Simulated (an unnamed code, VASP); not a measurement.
RbAl2W3: VASP beside the unnamed code

File INCAR:

```
  ALGO = Normal
  EDIFF = 1E-7
  EDIFFG = -0.04
  ENCUT = 500
  GGA = PE
  GGA_COMPAT = F
  IBRION = 2
  ISIF = 3
  ISMEAR = 0
  LASPH = T
  LCHARG = F
  LREAL = F
  LWAVE = F
  NELM = 120
  NELMIN = 4
  NSW = 90
  PREC = Accurate
  SIGMA = 0.1
```

Contents of KPOINTS:

```
k-points
0
Gamma
  4 4 4
```

Contents of POSCAR:

```
RbAl2W3
1.0
   -3.0670982100      3.1589717200      3.2203019600
    3.0670982100     -3.1589717200      3.2203019600
    3.0670982100      3.1589717200     -3.2203019600
Rb Al W
1 2 3
Direct
    0.0000000000      0.5000000000      0.5000000000
    0.2763392900      0.0000000000      0.2763392900
    0.7236607100      0.0000000000      0.7236607100
    0.5000000000      0.7883199900      0.2883199900
    0.5000000000      0.2116800100      0.7116800100
    0.5000000000      0.5000000000      0.0000000000
```

Input for the unnamed code:

```yaml
crystal:
  lattice:
    - [-3.06709821, 3.15897172, 3.22030196]
    - [3.06709821, -3.15897172, 3.22030196]
    - [3.06709821, 3.15897172, -3.22030196]
  atoms:
    - { symbol: Rb, position: [0.0, 0.5, 0.5] }
    - { symbol: Al, position: [0.27633929, 0.0, 0.27633929] }
    - { symbol: Al, position: [0.72366071, 0.0, 0.72366071] }
    - { symbol: W, position: [0.5, 0.78831999, 0.28831999] }
    - { symbol: W, position: [0.5, 0.21168001, 0.71168001] }
    - { symbol: W, position: [0.5, 0.5, 0.0] }
basis:
  ecutwfc: 420
kpoints:
  mp_grid: { grid: [4, 4, 4] }
hamiltonian:
  xc: pbe
scf:
  occupations: { method: gaussian, width: 0.1 }
  lower_state_search: "off"
output:
  forces: true
  stress: true
  eigenvalues: true
relax:
  adjacent_minimum: "off"
  f_tol: 0.04
  max_steps: 70
  cell: { stress_tol: 0.4 }
```

Alike in both runs: task relaxation of cell and atoms; functional PBE; k mesh 4 × 4 × 4; occupations gaussian, width 0.1 eV; no spin polarisation.

|  | VASP | unnamed code |
| --- | --- | --- |
| version | VASP 6.6.1 | unnamed code |
| potentials or method | VASP PAW PBE potentials, release 64 (Rb_sv, Al, W_sv), cutoff 500 eV | scalar-relativistic, plane waves, PAW |
| valence electrons in the cell | 57 | 57 |

|  | VASP | unnamed code | unnamed code less VASP |
| --- | --- | --- | --- |
| gap on the k mesh at the Fermi level, each at its own relaxed structure (eV) | none | none | - |
| relaxed volume (Å³/atom) | 24.17 | 24.16 | -0.011 |
| relaxed cell length with the largest relative difference (Å) | 5.847 | 5.848 | +0.0007 |

A gap of «none» marks a metal or a gap that the smearing closes.

Neither program's run includes spin-orbit coupling. Noted on VASP's run: the volume moved by over 15 %.

How long it took:

|  | VASP | unnamed code |
| --- | --- | --- |
| wall time | not given | 103 s |
| run on | 1 core | 1 thread |
| processor | Intel Xeon Platinum 8375C (Ice Lake) | Intel Xeon Platinum 8259CL (Skylake/Cascade Lake) |
| launch command | `mpirun -np 1 vasp_std > vasp.out` | `dft run input.yaml --threads 1 --pin off --max-ram 2560MiB --backend cpu --events-out ev --progress --plain --runs-dir out` |

Each time is that of a single run on a host shared with other jobs, which can slow it. The unnamed code's time covers its whole relaxation, of 14 steps. The unnamed code was a development build.
